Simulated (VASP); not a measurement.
# AlN (P6_3mc) in VASP: single point with r2SCAN

Aim: the single point of AlN with r2SCAN.

Everything below comes from runs of VASP 6.6.1. Logs are shortened: lines on timing, memory, paths and dates and some standing lists are left out, and cuts for length are marked.

### Step 1. The cell of the first run

It takes space group P6_3mc (No. 186, hexagonal). Conventional cell: a = 3.107 Å, b = 3.107 Å, c = 4.979 Å, α = 90.00°, β = 90.00°, γ = 120.00°. Within 2.5 Å of Al (site symmetry 3m) lie 4 N at 1.89 to 1.90 Å. Within 2.5 Å of N (site symmetry 3m) lie 4 Al at 1.89 to 1.90 Å.

### Step 2. Single point, r2SCAN

POSCAR

```
AlN
1.0
    3.1066926006      0.0000000000      0.0000000000
   -1.5533463003      2.6904747139      0.0000000000
    0.0000000000      0.0000000000      4.9785840111
Al N
2 2
Direct
    0.6666666667      0.3333333333      0.4992052078
    0.3333333333      0.6666666667      0.9992052078
    0.6666666667      0.3333333333      0.8807947922
    0.3333333333      0.6666666667      0.3807947922
```

INCAR.step1

```
SYSTEM = AlN
ALGO = Normal
EDIFF = 1E-5
ENCUT = 660
GGA = PE
GGA_COMPAT = .FALSE.
ISMEAR = 0
LASPH = .TRUE.
LCHARG = .FALSE.
LREAL = .FALSE.
LWAVE = .TRUE.
NBANDS = 16
NELM = 120
PREC = Accurate
SIGMA = 0.02
```

INCAR.step2

```
SYSTEM = AlN
ALGO = Normal
EDIFF = 1E-6
ENCUT = 660
GGA_COMPAT = .FALSE.
ISIF = 2
ISMEAR = 0
ISTART = 1
LASPH = .TRUE.
LCHARG = .FALSE.
LMIXTAU = .TRUE.
LREAL = .FALSE.
LWAVE = .FALSE.
METAGGA = R2SCAN
NBANDS = 16
NELM = 120
PREC = Accurate
SIGMA = 0.02
```

KPOINTS

```
k-points
0
G
  9 9 6
  0 0 0
```

Potentials or basis: VASP PAW PBE potentials, release 64 (Al, N).

On the command line:

```console
$ cat potpaw_PBE.64/Al/POTCAR potpaw_PBE.64/N/POTCAR > POTCAR
$ cp INCAR.step1 INCAR
$ mpirun -np 1 vasp_std > vasp.out
$ cp INCAR.step2 INCAR
$ mpirun -np 1 vasp_std > vasp.out
```

OUTCAR:

```text
SYSTEM = AlN
   EDIFF = 1E-6
   ENCUT = 660
   ISIF = 2
   ISMEAR = 0
   ISTART = 1
   LASPH = .TRUE.
   LREAL = .FALSE.
   METAGGA = R2SCAN
   NELM = 120
   PREC = Accurate

 ion  position               nearest neighbor table
   1  0.667  0.333  0.499-   4 1.89   4 1.89   4 1.89   3 1.90   2 3.07   2 3.07   2 3.07   2 3.07
                             2 3.07   2 3.07
   2  0.333  0.667  0.999-   3 1.89   3 1.89   3 1.89   4 1.90   1 3.07   1 3.07   1 3.07   1 3.07
                             1 3.07   1 3.07
   3  0.667  0.333  0.881-   2 1.89   2 1.89   2 1.89   1 1.90
   4  0.333  0.667  0.381-   1 1.89   1 1.89   1 1.89   2 1.90

  LATTYP: Found a hexagonal cell.
 ALAT       =     3.1066926006
 C/A-ratio  =     1.6025351237

  Lattice vectors:

 A1 = (   3.1066926006,   0.0000000000,   0.0000000000)
 A2 = (  -1.5533463003,   2.6904747139,   0.0000000000)
 A3 = (   0.0000000000,   0.0000000000,   4.9785840111)

Analysis of symmetry for initial positions (statically):
=====================================================================
 Subroutine PRICEL returns:
 Original cell was already a primitive cell.

 Routine SETGRP: Setting up the symmetry group for a
 hexagonal supercell.

 Subroutine GETGRP returns: Found 12 space group operations
 (whereof  6 operations were pure point group operations)
 out of a pool of 24 trial point group operations.

The static configuration has the point symmetry C_3v.
 The point group associated with its full space group is C_6v.

Analysis of symmetry for dynamics (positions and initial velocities):
=====================================================================
 Subroutine PRICEL returns:
 Original cell was already a primitive cell.

 Routine SETGRP: Setting up the symmetry group for a
 hexagonal supercell.

 Subroutine GETGRP returns: Found 12 space group operations
 (whereof  6 operations were pure point group operations)
 out of a pool of 24 trial point group operations.

The dynamic configuration has the point symmetry C_3v.
 The point group associated with its full space group is C_6v.

 Subroutine INISYM returns: Found 12 space group operations
 (whereof  6 operations are pure point group operations),
 and found     1 'primitive' translations

----------------------------------------------------------------------------------------

                                     Primitive cell

  volume of cell :      41.6134

  direct lattice vectors                    reciprocal lattice vectors
     3.106692601  0.000000000  0.000000000     0.321885725  0.185840810  0.000000000
    -1.553346300  2.690474714  0.000000000     0.000000000  0.371681620  0.000000000
     0.000000000  0.000000000  4.978584011     0.000000000  0.000000000  0.200860324

  length of vectors
     3.106692601  3.106692601  4.978584011     0.371681620  0.371681620  0.200860324

  position of ions in fractional coordinates (direct lattice)
     0.666666667  0.333333333  0.499205208
     0.333333333  0.666666667  0.999205208
     0.666666667  0.333333333  0.880794792
     0.333333333  0.666666667  0.380794792

  ion indices of the primitive-cell ions
   primitive index   ion index
                 1           1
                 2           2
                 3           3
                 4           4

----------------------------------------------------------------------------------------

 KPOINTS: k-points

Automatic generation of k-mesh.
 Grid dimensions read from file:
 generate k-points for:    9    9    6

 Generating k-lattice:

  Cartesian coordinates                     Fractional coordinates (reciprocal lattice)
     0.035765081  0.020648979  0.000000000     0.111111111  0.000000000  0.000000000
     0.000000000  0.041297958  0.000000000     0.000000000  0.111111111  0.000000000
     0.000000000  0.000000000  0.033476721     0.000000000  0.000000000  0.166666667

  Length of vectors
     0.041297958  0.041297958  0.033476721

  Shift w.r.t. Gamma in fractional coordinates (k-lattice)
     0.000000000  0.000000000  0.000000000

 Subroutine IBZKPT returns following result:
 ===========================================

 Found     48 irreducible k-points:

 Following reciprocal coordinates:
            Coordinates               Weight
  0.000000  0.000000  0.000000      1.000000
  0.111111  0.000000  0.000000      6.000000
  0.222222 -0.000000  0.000000      6.000000
  0.333333 -0.000000  0.000000      6.000000
  0.444444 -0.000000  0.000000      6.000000
  0.111111  0.111111  0.000000      6.000000
[... 16 lines left out ...]
  0.333333  0.222222  0.166667     24.000000
  0.333333  0.333333  0.166667      4.000000
 [... further k-points ...]
   k-points           NKPTS =     48   k-points in BZ     NKDIM =     48   number of bands    NBANDS=     16
   number of dos      NEDOS =    301   number of ions     NIONS =      4
   total plane-waves  NPLWV =  32928
   dimension x,y,z NGX =    28 NGY =   28 NGZ =   42
   dimension x,y,z NGXF=    56 NGYF=   56 NGZF=   84
   ions per type =               2   2
   NGX,Y,Z   is equivalent  to a cutoff of  14.98, 14.98, 14.02 a.u.
   NGXF,Y,Z  is equivalent  to a cutoff of  29.97, 29.97, 28.05 a.u.
 SYSTEM =  AlN
   PREC   = accura    normal or accurate (medium, high low for compatibility)
   ISTART =      1    job   : 0-new  1-cont  2-samecut
   ICHARG =      0    charge: 1-file 2-atom 10-const
   ISPIN  =      1    spin polarized calculation?
   LNONCOLLINEAR =      F non collinear calculations
   LSORBIT =      F    spin-orbit coupling
   LASPH  =      T    aspherical Exc in radial PAW
   ENCUT  =  660.0 eV  48.51 Ry    6.96 a.u.   6.51  6.51 10.43*2*pi/ulx,y,z
   NELM   =    120;   NELMIN=  2; NELMDL=  0     # of ELM steps
   EDIFF  = 0.1E-05   stopping-criterion for ELM
   LREAL  =      F    real-space projection
   EDIFFG = 0.1E-04   stopping-criterion for IOM
   NSW    =      0    number of steps for IOM
   IBRION =     -1    ionic relax: 0-MD 1-quasi-New 2-CG
   NFREE  =      0    steps in history (QN), initial steepest desc. (CG)
   ISIF   =      2    stress and relaxation
   ISYM   =      2    0-nonsym 1-usesym 2-fastsym
   POTIM  = 0.5000    time-step for ionic-motion
   TEBEG  =    0.0;   TEEND  =   0.0 temperature during run
   PSTRESS=    0.0 pullay stress
   NELECT =      16.0000    total number of electrons
   NUPDOWN=      -1.0000    fix difference up-down
   EMIN   =  10.00;   EMAX   =-10.00  energy-range for DOS
   EFERMI =   0.00;   METHOD = LEGACY
   ISMEAR =     0;   SIGMA  =   0.02  broadening in eV -4-tet -1-fermi 0-gaus
   EFERMI_NEDOS =   21; number of points for ismear=-14 and -15
   IALGO  =     38    algorithm
   IMIX   =      4    mixing-type and parameters
     AMIX     =   0.40;   BMIX     =  1.00
     AMIX_MAG =   1.60;   BMIX_MAG =  1.00
  volume/ion in A,a.u.               =      10.40        70.21
  Fermi-wavevector in a.u.,A,eV,Ry     =   1.190430  2.249586 19.281132  1.417123
  Thomas-Fermi vector in A             =   2.326515
   LORBIT       =      0    0 simple, 1 ext, 2 COOP (PROOUT), +10 PAW based schemes
   METAGGA = R2SCAN    functional components
   LHFCALC =     F    Hartree Fock is set to
   AEXX    =    0.0000 exact exchange contribution
   IVDW    =     0    specifies the selected vdW correction
   LEPSILON=     F    determine dielectric tensor
   LRPA    =     F    only Hartree local field effects (RPA)
 non-spin polarized calculation
 Gauss-broadening in eV      SIGMA  =   0.02
  energy-cutoff  :      660.00
  volume of cell :       41.61
 maximum number of plane-waves:      1641
 NGX is ok and might be reduce to    28

 number of electron      16.0000001 magnetization

 Free energy of the ion-electron system (eV)
  ---------------------------------------------------
  ext. energy  EPLUGINS =         0.00000000
  ---------------------------------------------------
  free energy    TOTEN  =       -38.45433845 eV

  energy without entropy =      -38.45433845  energy(sigma->0) =      -38.45433845

 E-fermi :   6.0085     XC(G=0): -11.4168

 val. band max:        5.9179842477   @ k =   0.0000   0.0000   0.0000
 cond. band min:      10.8378498410   @ k =   0.0000   0.0000   0.0000
 fundamental gap:      4.9198655933
 Fermi energy:         6.0085247626

 k-point     1 :       0.0000    0.0000    0.0000
  band No.  band energies     occupation
      1     -10.0630      2.00000
      2      -7.9413      2.00000
      3      -0.1514      2.00000
      4       5.0337      2.00000
      5       5.0337      2.00000
      6       5.6942      2.00000
[... 8 lines left out ...]
     15      20.0415      0.00000
     16      20.0415      0.00000

 k-point     2 :       0.1111    0.0000    0.0000
  band No.  band energies     occupation
      1      -9.9053      2.00000
      2      -7.8539      2.00000
      3       0.0395      2.00000
      4       4.3333      2.00000
      5       4.8326      2.00000
      6       5.0265      2.00000
[... 8 lines left out ...]
     15      19.8900      0.00000
     16      20.0108      0.00000

 k-point     3 :       0.2222   -0.0000    0.0000
  band No.  band energies     occupation
      1      -9.4592      2.00000
      2      -7.6360      2.00000
      3       0.5929      2.00000
      4       2.8216      2.00000
      5       3.7546      2.00000
      6       4.4186      2.00000
[... 8 lines left out ...]
     15      19.1226      0.00000
     16      19.7996      0.00000
[... 362 lines left out ...]
 k-point    23 :       0.3333    0.2222    0.1667
  band No.  band energies     occupation
      1      -7.9130      2.00000
      2      -7.4302      2.00000
      3       0.8593      2.00000
      4       1.5606      2.00000
      5       2.3837      2.00000
      6       3.4010      2.00000
[... 8 lines left out ...]
     15      19.7130      0.00000
     16      21.8936      0.00000

 k-point    24 :       0.3333    0.3333    0.1667
  band No.  band energies     occupation
      1      -7.5799      2.00000
      2      -7.5799      2.00000
      3       1.1456      2.00000
      4       1.7225      2.00000
      5       1.7225      2.00000
      6       3.1644      2.00000
[... 8 lines left out ...]
     15      19.9737      0.00000
     16      22.1761      0.00000

 [... further k-points ...]

------------------------ aborting loop because EDIFF is reached ----------------------------------------

  FORCE on cell =-STRESS in cart. coord.  units (eV):
  Direction    XX          YY          ZZ          XY          YZ          ZX
  --------------------------------------------------------------------------------------
  -------------------------------------------------------------------------------------
  Total       -0.0920772     -0.0920772     -0.0914705      0.0000000      0.0000000     -0.0000000
  in kB       -3.5451106     -3.5451106     -3.5217520      0.0000000      0.0000000     -0.0000000
  external PRESSURE =      -3.5373244 kB  Pullay stress =       0.0000000 kB

 VOLUME and BASIS-vectors are now :
 -----------------------------------------------------------------------------
  energy-cutoff  :      660.00
  volume of cell :       41.61
      direct lattice vectors                 reciprocal lattice vectors
     3.106692601  0.000000000  0.000000000     0.321885725  0.185840810  0.000000000
    -1.553346300  2.690474714  0.000000000     0.000000000  0.371681620  0.000000000
     0.000000000  0.000000000  4.978584011     0.000000000  0.000000000  0.200860324

 POSITION                                       TOTAL-FORCE (eV/Angst)
 -----------------------------------------------------------------------------------
      1.55335      0.89682      2.48534         0.000000     -0.000000      0.000847
     -0.00000      1.79365      4.97463        -0.000000      0.000000      0.000847
      1.55335      0.89682      4.38511        -0.000000      0.000000     -0.000847
     -0.00000      1.79365      1.89582         0.000000     -0.000000     -0.000847
 -----------------------------------------------------------------------------------
    total drift:                               -0.000000      0.000000      0.013534

  FREE ENERGIE OF THE ION-ELECTRON SYSTEM (eV)
  ---------------------------------------------------
  free  energy   TOTEN  =       -38.4543384521 eV

  energy  without entropy=      -38.4543384521  energy(sigma->0) =      -38.45433845
```

It took 3.3 min on 1 thread of Intel Xeon (Emerald Rapids), shared host; peak memory 0.2 GiB.

What came out:

```
Free energy            : -38.4543 eV
Pressure               : -0.4 GPa
Band gap on the k mesh : 4.92 eV
```

Caveat: the PAW data sets were made with another functional, which shifts forces and pressure a little.
